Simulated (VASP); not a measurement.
Runs of VASP 6.6.1 on NaI. The structure is that of space group P-3m1 (No. 164), or close to it. The cells are those of the table. 

| cell | smearing | gap on the mesh (eV) | largest force (eV/Å) |
| --- | --- | --- | --- |
| a = 5.209, b = 5.209, c = 36.373 Å, angles 90.0, 90.0, 120.0°, 4 atoms | gaussian 0.02 eV | 3.82 | - |
| a = 5.193, b = 5.193, c = 36.373 Å, angles 90.0, 90.0, 120.0°, 4 atoms | gaussian 0.1 eV | 3.73 | 0.02 |
| a = 3.622, b = 3.622, c = 21.000 Å, angles 90.0, 90.0, 120.0°, 4 atoms | gaussian 0.1 eV | (a) | 0.75 |
| a = 5.193, b = 5.193, c = 36.373 Å, angles 90.0, 90.0, 120.0°, 4 atoms | gaussian 0.02 eV | 3.73 | 0.02 |

Alike in all rows: task single point; level PBE; potentials or basis VASP PAW PBE potentials, release 64 (Na_pv, I); no spin polarisation; k mesh 6 × 6 × 1; cutoff (eV) 520.

**Question.** Fill in the values left out.

**Answer.** (a) none.

Caveats: spin-orbit coupling is left out, which moves the levels of the heavy elements.

A k mesh can miss the band edges, and the runs leave out spin-orbit coupling on I.

Timing: 4 timed runs behind this (PBE single point; inputs of 4 atoms) took 60 s to 4.6 min of wall time each, on one MPI rank of Intel Xeon Platinum 8375C (Ice Lake). Launch command: `mpirun -np 1 vasp_std > vasp.out`. The hosts were shared, so the times are rough.
